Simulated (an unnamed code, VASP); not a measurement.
## Two plane-wave programs on ZrGaH4

```xyz
6
Lattice="3.7894 0.0000 0.0000 0.0000 3.7894 0.0000 0.0000 0.0000 5.3590" Properties=species:S:1:pos:R:3 pbc="T T T"
Zr    1.8947    1.8947    2.6795
Ga    0.0000    0.0000    0.0000
H     1.8947    0.0000    1.3397
H     0.0000    1.8947    4.0192
H     1.8947    0.0000    4.0192
H     0.0000    1.8947    1.3397
```

Alike in both runs: task relaxation of cell and atoms; functional PBE; k mesh 4 × 4 × 4; occupations gaussian, width 0.1 eV; no spin polarisation.

```csv
,VASP,unnamed code
version,VASP 6.6.1,unnamed code
potentials or method,"VASP PAW PBE potentials, release 64 (Zr_sv, Ga_d, H), cutoff 600 eV","scalar-relativistic, plane waves, PAW"
valence electrons in the cell,29,29
```

```tsv
	VASP	unnamed code	unnamed code less VASP
gap on the k mesh at the Fermi level, each at its own relaxed structure (eV)	none	none	-
relaxed volume (Å³/atom)	9.13	9.12	-0.008
relaxed length of the cell vector where the two differ most in proportion (Å)	4.532	4.545	+0.0131
```

A gap of «none» marks a metal or a gap that the smearing closes.

The k mesh is coarse, so the values compare programs but aren't converged. Noted on VASP's run: the volume moved by over 15 %.

How long it took:

|  | VASP | unnamed code |
| --- | --- | --- |
| wall time | not given | 21 s |
| run on | 1 core | 1 thread |
| processor | Intel Xeon 8259CL | Intel Xeon Platinum 8375C (Ice Lake) |
| launch command | `mpirun -np 1 vasp_std > vasp.out` | `dft run input.yaml --threads 1 --pin off --max-ram 2048MiB --backend cpu --events-out ev --progress --plain --runs-dir out` |

Each time is that of a single run on a shared host, so it is rough. The unnamed code's time covers its whole relaxation, of 8 steps. The unnamed code was a development build. These times show the scale of the cost.
